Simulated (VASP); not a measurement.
Here is a VASP 6.6.1 calculation.

The input INCAR:

```
SYSTEM = ZrTi3C4
PREC = Accurate ; ENCUT = 600
EDIFF = 1E-6 ; ISMEAR = 0
SIGMA = 0.1 ; LREAL = .False.
LASPH = .True. ; NELM = 120
ALGO = Normal ; ISIF = 2
LWAVE = .False. ; LCHARG = .True.
GGA = PE ; LELF = .True.
LVHAR = .True. ; NBANDS = 42
GGA_COMPAT = .False.
```

KPOINTS

```
Automatic mesh
0
Gamma
  12 12 12
  0 0 0
```

The input POSCAR:

```
ZrTi3C4
1.0
   -2.2242579360      2.2242579360      4.4291168366
    2.2242579360     -2.2242579360      4.4291168366
    2.2242579360      2.2242579360     -4.4291168366
Zr Ti C
1 3 4
Direct
    0.0000000000      0.0000000000      0.0000000000
    0.5000000000      0.5000000000      0.0000000000
    0.7500000000      0.2500000000      0.5000000000
    0.2500000000      0.7500000000      0.5000000000
    0.7439418203      0.7439418203      0.0000000000
    0.2560581797      0.2560581797      0.0000000000
    0.5000000000      0.0000000000      0.5000000000
    0.0000000000      0.5000000000      0.5000000000
```

Potentials or basis: VASP PAW PBE potentials, release 64 (Zr_sv, Ti_sv, C).

Command:

```console
$ cat potpaw_PBE.64/Zr_sv/POTCAR potpaw_PBE.64/Ti_sv/POTCAR potpaw_PBE.64/C/POTCAR > POTCAR
$ mpirun -np 1 vasp_std > vasp.out
```

Q: Estimate the pressure.

A: 0.1 GPa.

Q: Estimate the band gap on the k mesh.

A: Zero (bands 32 and 33 overlap by 1.07 eV).

Forces in eV/Å, atoms in the order of the input:
```
Zr   0.000  0.000  0.000
Ti   0.000  0.000  0.000
Ti   0.000  0.000  0.000
Ti   0.000  0.000  0.000
C    0.000  0.000 -0.003
C    0.000  0.000  0.003
C    0.000  0.000  0.000
C    0.000  0.000  0.000
```

Run time: the PBE single point behind this (8 atoms in its input) took 19 min of wall time on one MPI rank of Intel Xeon 8259CL. The host was shared, so the time is rough.
